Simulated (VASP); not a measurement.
# Mo (P-1) in VASP: a series of runs

Runs on Mo. Level: r2SCAN. Tasks: single point.

Program: VASP 6.6.1. These are calculated values, not measurements. Logs are shortened: lines on timing, memory, paths and dates and some standing lists are left out, and cuts for length are marked.

## 1. The cell of the first run

The typed cell holds 1 atom: a = 2.566 Å, b = 2.789 Å, c = 2.643 Å, α = 87.54°, β = 89.59°, γ = 119.06°.

## 2. Single point, r2SCAN

POSCAR

```
Mo
1.0
    2.5652565622     -0.0397415450      0.0101494564
   -1.3170454686      2.4580090175      0.0600193694
    0.0093559172      0.0692874484      2.6418079414
Mo
1
Direct
    0.0000000000      0.0000000000      0.5000000000
```

INCAR.step1

```
SYSTEM = Mo
PREC = Accurate
ENCUT = 520
ISMEAR = 0
SIGMA = 0.15
LREAL = .FALSE.
LASPH = .TRUE.
NELM = 80
NBANDS = 13
GGA = PE
ALGO = Normal
EDIFF = 1E-4
LWAVE = .TRUE.
LCHARG = .FALSE.
```

INCAR.step2

```
SYSTEM = Mo
PREC = Accurate
ENCUT = 520
EDIFF = 1E-7
ISMEAR = 0
SIGMA = 0.15
LREAL = .FALSE.
LASPH = .TRUE.
NELM = 80
ALGO = Normal
ISIF = 2
LWAVE = .FALSE.
LCHARG = .FALSE.
METAGGA = R2SCAN
LMIXTAU = .TRUE.
NBANDS = 13
ISTART = 1
```

KPOINTS

```
Automatic mesh
0
G
  12 12 14
  0 0 0
```

Potentials or basis: VASP PAW PBE potentials, release 64 (Mo_sv).

Run with:

```console
$ cat potpaw_PBE.64/Mo_sv/POTCAR > POTCAR
$ cp INCAR.step1 INCAR
$ mpirun -np 1 vasp_std > vasp.out
$ cp INCAR.step2 INCAR
$ mpirun -np 1 vasp_std > vasp.out
```

OUTCAR:

```text
SYSTEM = Mo
   PREC = Accurate
   ENCUT = 520
   EDIFF = 1E-7
   ISMEAR = 0
   LREAL = .FALSE.
   LASPH = .TRUE.
   NELM = 80
   ISIF = 2
   METAGGA = R2SCAN
   ISTART = 1

 ion  position               nearest neighbor table
   1  0.000  0.000  0.500-

  LATTYP: Found a triclinic cell.
 ALAT       =     2.7223100791
 B/A-ratio  =     0.9424291824
 C/A-ratio  =     0.9707685313
 COS(alpha) =     0.0070882826
 COS(beta)  =     0.0506796143
 COS(gamma) =     0.4447948794

  Lattice vectors:

 A1 = (  -1.2482110936,  -2.4182674725,  -0.0701688258)
 A2 = (  -2.5652565622,   0.0397415450,  -0.0101494564)
 A3 = (  -0.0093559172,  -0.0692874484,  -2.6418079414)

Analysis of symmetry for initial positions (statically):
=====================================================================
 Subroutine PRICEL returns:
 Original cell was already a primitive cell.

 Routine SETGRP: Setting up the symmetry group for a
 triclinic supercell.

 Subroutine GETGRP returns: Found  2 space group operations
 (whereof  2 operations were pure point group operations)
 out of a pool of  2 trial point group operations.

The static configuration has the point symmetry S_2 .

Analysis of symmetry for dynamics (positions and initial velocities):
=====================================================================
 Subroutine PRICEL returns:
 Original cell was already a primitive cell.

 Routine SETGRP: Setting up the symmetry group for a
 triclinic supercell.

 Subroutine GETGRP returns: Found  2 space group operations
 (whereof  2 operations were pure point group operations)
 out of a pool of  2 trial point group operations.

The dynamic configuration has the point symmetry S_2 .

 Subroutine INISYM returns: Found  2 space group operations
 (whereof  2 operations are pure point group operations),
 and found     1 'primitive' translations

----------------------------------------------------------------------------------------

                                     Primitive cell

  volume of cell :      16.5076

  direct lattice vectors                    reciprocal lattice vectors
     2.565256562 -0.039741545  0.010149456     0.393117835  0.210808611 -0.006921157
    -1.317045469  2.458009017  0.060019369     0.006402675  0.410527463 -0.010789696
     0.009355917  0.069287448  2.641807941    -0.001655766 -0.010136692  0.378800374

  length of vectors
     2.565584462  2.789268618  2.642732957     0.446127566  0.410719137  0.378939596

  position of ions in fractional coordinates (direct lattice)
     0.000000000  0.000000000  0.500000000

  ion indices of the primitive-cell ions
   primitive index   ion index
                 1           1

----------------------------------------------------------------------------------------

 KPOINTS: Automatic mesh

Automatic generation of k-mesh.
 Grid dimensions read from file:
 generate k-points for:   12   12   14

 Generating k-lattice:

  Cartesian coordinates                     Fractional coordinates (reciprocal lattice)
     0.032759820  0.017567384 -0.000576763     0.083333333  0.000000000  0.000000000
     0.000533556  0.034210622 -0.000899141    -0.000000000  0.083333333  0.000000000
    -0.000118269 -0.000724049  0.027057170     0.000000000 -0.000000000  0.071428571

  Length of vectors
     0.037177297  0.034226595  0.027067114

  Shift w.r.t. Gamma in fractional coordinates (k-lattice)
     0.000000000  0.000000000  0.000000000

 Subroutine IBZKPT returns following result:
 ===========================================

 Found   1012 irreducible k-points:

 Following reciprocal coordinates:
            Coordinates               Weight
  0.000000  0.000000  0.000000      1.000000
  0.083333  0.000000 -0.000000      2.000000
  0.166667  0.000000 -0.000000      2.000000
  0.250000  0.000000 -0.000000      2.000000
  0.333333 -0.000000  0.000000      2.000000
  0.416667  0.000000 -0.000000      2.000000
[... 16 lines left out ...]
  0.250000  0.166667 -0.000000      2.000000
  0.333333  0.166667 -0.000000      2.000000
 [... further k-points ...]
   k-points           NKPTS =   1012   k-points in BZ     NKDIM =   1012   number of bands    NBANDS=     13
   number of dos      NEDOS =    301   number of ions     NIONS =      1
   total plane-waves  NPLWV =   9600
   dimension x,y,z NGX =    20 NGY =   24 NGZ =   20
   dimension x,y,z NGXF=    40 NGYF=   48 NGZF=   40
   ions per type =               1
   NGX,Y,Z   is equivalent  to a cutoff of  12.96, 14.30, 12.58 a.u.
   NGXF,Y,Z  is equivalent  to a cutoff of  25.92, 28.61, 25.16 a.u.
 SYSTEM =  Mo
   PREC   = accura    normal or accurate (medium, high low for compatibility)
   ISTART =      1    job   : 0-new  1-cont  2-samecut
   ICHARG =      0    charge: 1-file 2-atom 10-const
   ISPIN  =      1    spin polarized calculation?
   LNONCOLLINEAR =      F non collinear calculations
   LSORBIT =      F    spin-orbit coupling
   LASPH  =      T    aspherical Exc in radial PAW
   ENCUT  =  520.0 eV  38.22 Ry    6.18 a.u.   4.77  5.19  4.91*2*pi/ulx,y,z
   NELM   =     80;   NELMIN=  2; NELMDL=  0     # of ELM steps
   EDIFF  = 0.1E-06   stopping-criterion for ELM
   LREAL  =      F    real-space projection
   EDIFFG = 0.1E-05   stopping-criterion for IOM
   NSW    =      0    number of steps for IOM
   IBRION =     -1    ionic relax: 0-MD 1-quasi-New 2-CG
   NFREE  =      0    steps in history (QN), initial steepest desc. (CG)
   ISIF   =      2    stress and relaxation
   ISYM   =      2    0-nonsym 1-usesym 2-fastsym
   POTIM  = 0.5000    time-step for ionic-motion
   TEBEG  =    0.0;   TEEND  =   0.0 temperature during run
   PSTRESS=    0.0 pullay stress
   NELECT =      14.0000    total number of electrons
   NUPDOWN=      -1.0000    fix difference up-down
   EMIN   =  10.00;   EMAX   =-10.00  energy-range for DOS
   EFERMI =   0.00;   METHOD = LEGACY
   ISMEAR =     0;   SIGMA  =   0.15  broadening in eV -4-tet -1-fermi 0-gaus
   EFERMI_NEDOS =   21; number of points for ismear=-14 and -15
   IALGO  =     38    algorithm
   IMIX   =      4    mixing-type and parameters
     AMIX     =   0.40;   BMIX     =  1.00
     AMIX_MAG =   1.60;   BMIX_MAG =  1.00
  volume/ion in A,a.u.               =      16.51       111.40
  Fermi-wavevector in a.u.,A,eV,Ry     =   1.549612  2.928342 32.671627  2.401297
  Thomas-Fermi vector in A             =   2.654394
   LORBIT       =      0    0 simple, 1 ext, 2 COOP (PROOUT), +10 PAW based schemes
   METAGGA = R2SCAN    functional components
   LHFCALC =     F    Hartree Fock is set to
   AEXX    =    0.0000 exact exchange contribution
   IVDW    =     0    specifies the selected vdW correction
   LEPSILON=     F    determine dielectric tensor
   LRPA    =     F    only Hartree local field effects (RPA)
 non-spin polarized calculation
 Gauss-broadening in eV      SIGMA  =   0.15
  energy-cutoff  :      520.00
  volume of cell :       16.51
 maximum number of plane-waves:       454
   NGX =  9   NGY = 11   NGZ =  9

 number of electron      14.0000002 magnetization

 Free energy of the ion-electron system (eV)
  ---------------------------------------------------
  ext. energy  EPLUGINS =         0.00000000
  ---------------------------------------------------
  free energy    TOTEN  =       -25.11579151 eV

  energy without entropy =      -25.10593564  energy(sigma->0) =      -25.11086357

 E-fermi :  11.8165     XC(G=0): -14.1434

 val. band max:       11.8121427183   @ k =   0.5000  -0.2500   0.3571
 cond. band min:      11.8182771789   @ k =   0.2500   0.1667   0.2857
 fundamental gap:      0.0061344606
 Fermi energy:        11.8165438557

 k-point     1 :       0.0000    0.0000    0.0000
  band No.  band energies     occupation
      1     -51.4028      2.00000
      2     -24.0234      2.00000
      3     -23.9076      2.00000
      4     -23.5988      2.00000
      5       4.4380      2.00000
      6       6.9808      2.00000
      7       9.5534      2.00000
      8      11.9804      0.12245
      9      15.5679      0.00000
     10      16.1427      0.00000
     11      25.5685      0.00000
     12      27.0089      0.00000
     13      33.3050      0.00000

 k-point     2 :       0.0833    0.0000   -0.0000
  band No.  band energies     occupation
      1     -51.3782      2.00000
      2     -24.0157      2.00000
      3     -23.9400      2.00000
      4     -23.7355      2.00000
      5       4.7532      2.00000
      6       7.1537      2.00000
      7       9.8187      2.00000
      8      11.5937      1.96432
      9      15.4385      0.00000
     10      15.7925      0.00000
     11      26.4005      0.00000
     12      27.6885      0.00000
     13      32.4480      0.00000

 k-point     3 :       0.1667    0.0000   -0.0000
  band No.  band energies     occupation
      1     -51.3103      2.00000
      2     -24.1848      2.00000
      3     -23.9961      2.00000
      4     -23.9399      2.00000
      5       5.5641      2.00000
      6       7.6207      2.00000
      7      10.1601      2.00000
      8      11.3059      2.00000
      9      14.6882      0.00000
     10      15.4067      0.00000
     11      28.2979      0.00000
     12      29.3227      0.00000
     13      30.2593      0.00000

 k-point     4 :       0.2500    0.0000   -0.0000
  band No.  band energies     occupation
      1     -51.2162      2.00000
      2     -24.6706      2.00000
      3     -24.1286      2.00000
      4     -23.8855      2.00000
      5       6.4626      2.00000
      6       7.9493      2.00000
      7      10.2078      2.00000
      8      12.5251      0.00000
      9      13.6584      0.00000
     10      15.1478      0.00000
     11      27.4590      0.00000
     12      29.1646      0.00000
     13      30.5585      0.00000

 k-point     5 :       0.3333   -0.0000    0.0000
  band No.  band energies     occupation
      1     -51.1205      2.00000
      2     -25.1560      2.00000
      3     -24.2454      2.00000
      4     -23.8235      2.00000
      5       6.7099      2.00000
      6       8.1061      2.00000
      7      11.3932      1.99993
      8      12.7856      0.00000
      9      14.2914      0.00000
     10      14.9206      0.00000
     11      25.3468      0.00000
     12      27.5393      0.00000
     13      30.6205      0.00000
[... 257 lines left out ...]
 k-point    22 :       0.1667    0.1667   -0.0000
  band No.  band energies     occupation
      1     -51.2194      2.00000
      2     -24.7583      2.00000
      3     -24.0907      2.00000
      4     -23.8888      2.00000
      5       6.9870      2.00000
      6       8.4916      2.00000
      7       8.7854      2.00000
      8      13.4454      0.00000
      9      14.1985      0.00000
     10      15.1063      0.00000
     11      25.5869      0.00000
     12      27.8383      0.00000
     13      32.2772      0.00000

 k-point    23 :       0.2500    0.1667   -0.0000
  band No.  band energies     occupation
      1     -51.1329      2.00000
      2     -25.0193      2.00000
      3     -24.3847      2.00000
      4     -23.8319      2.00000
      5       7.5878      2.00000
      6       8.2741      2.00000
      7      10.0221      2.00000
      8      12.9898      0.00000
      9      14.5214      0.00000
     10      15.7031      0.00000
     11      24.5325      0.00000
     12      25.4859      0.00000
     13      30.8545      0.00000

 k-point    24 :       0.3333    0.1667   -0.0000
  band No.  band energies     occupation
      1     -51.0608      2.00000
      2     -25.2923      2.00000
      3     -24.5435      2.00000
      4     -23.7846      2.00000
      5       7.3394      2.00000
      6       8.6166      2.00000
      7      11.4931      1.99771
      8      12.5775      0.00000
      9      14.1981      0.00000
     10      17.2557      0.00000
     11      23.2080      0.00000
     12      23.7770      0.00000
     13      30.1221      0.00000

 [... further k-points ...]

------------------------ aborting loop because EDIFF is reached ----------------------------------------

  FORCE on cell =-STRESS in cart. coord.  units (eV):
  Direction    XX          YY          ZZ          XY          YZ          ZX
  --------------------------------------------------------------------------------------
  -------------------------------------------------------------------------------------
  Total        1.4084060      1.3144522     -1.1483868     -0.1872282      0.6062917      0.0913351
  in kB      136.6956556    127.5767798   -111.4589714    -18.1718110     58.8448508      8.8647115
  external PRESSURE =      50.9378213 kB  Pullay stress =       0.0000000 kB

 VOLUME and BASIS-vectors are now :
 -----------------------------------------------------------------------------
  energy-cutoff  :      520.00
  volume of cell :       16.51
      direct lattice vectors                 reciprocal lattice vectors
     2.565256562 -0.039741545  0.010149456     0.393117835  0.210808611 -0.006921157
    -1.317045469  2.458009017  0.060019369     0.006402675  0.410527463 -0.010789696
     0.009355917  0.069287448  2.641807941    -0.001655766 -0.010136692  0.378800374

 POSITION                                       TOTAL-FORCE (eV/Angst)
 -----------------------------------------------------------------------------------
      0.00468      0.03464      1.32090         0.000000      0.000000      0.000000
 -----------------------------------------------------------------------------------
    total drift:                               -0.000000      0.000000      0.000000

  FREE ENERGIE OF THE ION-ELECTRON SYSTEM (eV)
  ---------------------------------------------------
  free  energy   TOTEN  =       -25.1157915102 eV

  energy  without entropy=      -25.1059356385  energy(sigma->0) =      -25.11086357
```

It took 17 min on 1 thread of Oxide Virtual Turin-like, shared host; peak memory 0.27 GiB.

What came out:

```yaml
Free_energy: -25.1158 eV
Pressure: 5.1 GPa
Band_gap_on_the_k_mesh: zero (bands 7 and 8 overlap by 2.16 eV)
```

Levels at points of the mesh, in eV from the Fermi level:
| k point | band 3 | band 4 | band 5 | band 6 | band 7 | band 8 | band 9 | band 10 | band 11 | band 12 |
| --- | --- | --- | --- | --- | --- | --- | --- | --- | --- | --- |
| (0.00, 0.00, 0.00) | -35.72 | -35.42 | -7.38 | -4.84 | -2.26 | 0.16 | 3.75 | 4.33 | 13.75 | 15.19 |
| (0.50, 0.00, 0.00) | -36.17 | -35.58 | -5.61 | -2.99 | 0.21 | 1.66 | 2.89 | 4.87 | 11.81 | 13.38 |
| (0.00, 0.50, 0.00) | -35.67 | -35.67 | -5.44 | -3.63 | 0.38 | 0.46 | 3.80 | 4.57 | 10.12 | 16.09 |
| (0.50, 0.50, 0.00) | -36.01 | -35.60 | -5.49 | -3.12 | 0.18 | 1.25 | 3.16 | 4.49 | 11.47 | 14.13 |
| (0.00, 0.00, 0.50) | -35.62 | -35.30 | -4.53 | -1.61 | -0.70 | 0.74 | 1.03 | 1.77 | 9.17 | 16.40 |
| (0.50, 0.00, 0.50) | -36.85 | -36.04 | -5.65 | -4.27 | -0.59 | 4.88 | 6.07 | 6.53 | 8.27 | 15.90 |
| (0.00, 0.50, 0.50) | -36.94 | -35.55 | -5.70 | -4.26 | 0.76 | 4.77 | 5.42 | 5.53 | 6.92 | 16.09 |
| (0.50, 0.50, 0.50) | -36.88 | -35.88 | -5.73 | -4.21 | -0.11 | 4.48 | 6.11 | 6.39 | 7.70 | 16.42 |

Caveat: the stress differs along the axes, from -11 to 14 GPa; the PAW data sets were made with another functional, which shifts forces and pressure a little.

## 3. Single point, r2SCAN

POSCAR is that of step 2.

INCAR.step1

```
ALGO = Normal
EDIFF = 1E-4
ENCUT = 520
GGA = PE
ISMEAR = 0
LASPH = True
LCHARG = False
LREAL = False
LWAVE = True
NBANDS = 13
NELM = 100
PREC = Accurate
SIGMA = 0.15
```

INCAR.step2

```
ALGO = Normal
EDIFF = 1E-6
ENCUT = 520
ISIF = 2
ISMEAR = 0
ISTART = 1
LASPH = True
LCHARG = False
LMIXTAU = True
LREAL = False
LWAVE = False
METAGGA = R2SCAN
NBANDS = 13
NELM = 100
PREC = Accurate
SIGMA = 0.15
```

KPOINTS

```
k-points
0
Gamma
  12 12 14
```

Potentials or basis: VASP PAW PBE potentials, release 64 (Mo_sv).

Run with:

```console
$ cat potpaw_PBE.64/Mo_sv/POTCAR > POTCAR
$ cp INCAR.step1 INCAR
$ mpirun -np 1 vasp_std > vasp.out
$ cp INCAR.step2 INCAR
$ mpirun -np 1 vasp_std > vasp.out
```

Wall time 15 min (1 thread of Oxide Virtual Turin-like, shared host); peak memory 0.27 GiB.

The run converged. Its results:

* Free energy: -25.1158 eV
* Pressure: 5.1 GPa
* Band gap on the k mesh: zero (bands 7 and 8 overlap by 2.16 eV)

Stress tensor (GPa, compression positive):
```
 13.67  -1.82   0.89
 -1.82  12.76   5.88
  0.89   5.88 -11.14
```

Levels at points of the mesh, in eV from the Fermi level:
| k point | band 4 | band 5 | band 6 | band 7 | band 8 | band 9 | band 10 | band 11 |
| --- | --- | --- | --- | --- | --- | --- | --- | --- |
| (0.00, 0.00, 0.00) | -35.42 | -7.38 | -4.84 | -2.26 | 0.16 | 3.75 | 4.33 | 13.75 |
| (0.50, 0.00, 0.00) | -35.58 | -5.61 | -2.99 | 0.21 | 1.66 | 2.89 | 4.87 | 11.81 |
| (0.00, 0.50, 0.00) | -35.67 | -5.44 | -3.63 | 0.38 | 0.46 | 3.80 | 4.57 | 10.12 |
| (0.50, 0.50, 0.00) | -35.60 | -5.49 | -3.12 | 0.18 | 1.25 | 3.16 | 4.49 | 11.47 |
| (0.00, 0.00, 0.50) | -35.30 | -4.53 | -1.61 | -0.70 | 0.74 | 1.03 | 1.77 | 9.17 |
| (0.50, 0.00, 0.50) | -36.04 | -5.65 | -4.27 | -0.59 | 4.88 | 6.07 | 6.53 | 8.27 |
| (0.00, 0.50, 0.50) | -35.55 | -5.70 | -4.26 | 0.76 | 4.77 | 5.42 | 5.53 | 6.92 |
| (0.50, 0.50, 0.50) | -35.88 | -5.73 | -4.21 | -0.11 | 4.48 | 6.11 | 6.39 | 7.70 |

Caveat: the stress differs along the axes, from -11 to 14 GPa; the PAW data sets were made with another functional, which shifts forces and pressure a little.
